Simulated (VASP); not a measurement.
Runs of VASP 6.6.1 on ScF3. The structure is that of space group Pm-3m (No. 221), or close to it. The cells are those of the table. 

```tsv
cell	gap on the mesh (eV)	pressure (GPa)
a = 3.874 Å, 4 atoms	(c)	10.5
a = 3.910 Å, 4 atoms	(a)	(b)
a = 4.110 Å, 4 atoms	5.82	-8.3
a = 3.979 Å, 4 atoms	6.31	0.2
```

Alike in all rows: task single point; level LDA; potentials or basis VASP PAW LDA potentials, release 64 (Sc_sv, F); no spin polarisation; k mesh 6 × 6 × 6; cutoff (eV) 600; smearing gaussian 0.01 eV.

Problem. Estimate the missing entries.

Solution. (a) 6.57; (b) 6.5; (c) 6.71.

Caveats: the cell stands under pressure (at least some runs); the cell stands under tension (at least some runs).

A k mesh can miss the band edges.

Timing: 4 timed runs behind this (LDA single point; inputs of 4 atoms) took 23 to 67 s of wall time each, on one MPI rank of Intel Xeon (Emerald Rapids) or Intel Xeon 8481C. The hosts were shared with other jobs, which can slow a run.
